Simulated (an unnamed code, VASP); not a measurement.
## Two plane-wave programs on Hf2Si

```
Hf Si
1.0
     6.51065    0.00000    0.00000
     0.00000    6.51065    0.00000
     0.30859    0.00000    5.14322
Hf Si
8 4
Cartesian
  1.0237 2.2334 0.0247
  5.6412 2.2334 2.5469
  5.4869 4.2773 -0.0247
  1.1780 4.2773 2.5963
  4.4334 5.4887 2.5963
  2.2316 5.4887 -0.0247
  2.3859 1.0219 2.5469
  4.2791 1.0219 0.0247
  0.0771 -0.0105 1.2858
  0.2314 0.0105 3.8574
  3.4868 3.2449 3.8574
  3.3325 3.2658 1.2858
```

Change from the starting cell: shear of c along a, cell held, atoms relaxed: +6.0 %.

Alike in both runs: functional PBEsol; k mesh 6 × 6 × 8; occupations gaussian, width 0.1 eV; no spin polarisation.

The unnamed code relaxed the structure, and its values are those at the end. VASP's run is a single point on that final structure, the one shown.

|  | VASP | unnamed code |
| --- | --- | --- |
| version | VASP 6.6.1 | unnamed code |
| potentials or method | VASP PAW PBE potentials, release 64 (Hf_pv, Si) | scalar-relativistic, plane waves, PAW |
| plane-wave cutoff (eV) | 520 | 420 |
| valence electrons in the cell | 96 | 224 |

|  | VASP | unnamed code | unnamed code less VASP |
| --- | --- | --- | --- |
| gap on the k mesh at the Fermi level (eV) | none | none | - |
| pressure (GPa) | 0.3 | 0.4 | +0.16 |
| rms of the force components (eV/Å) | 0.005 | 0.001 | -0.0035 |

VASP's potentials were made for PBE, not for PBEsol. A gap of «none» marks a metal or a gap that the smearing closes. With one functional, cell and mesh, what is left measures potentials, basis and numerics. VASP's potentials hold 96 valence electrons a cell and the unnamed code's 224, so a difference there can come from the potentials and not from the codes. The unnamed code's warnings: stress scf threshold loose.

Neither program's run includes spin-orbit coupling.

Cost of the runs:

- unnamed code: 187 s of wall time on 1 thread of an AMD EPYC 9R45 (Zen 5), started by `dft run input.yaml --threads 1 --pin off --max-ram 2560MiB --backend cpu --events-out ev --progress --plain --runs-dir out`.

Each time is that of a single run on a host shared with other jobs, which can slow it. The unnamed code's time covers its whole relaxation, of 3 steps. The unnamed code was a development build. These times show the scale of the cost.
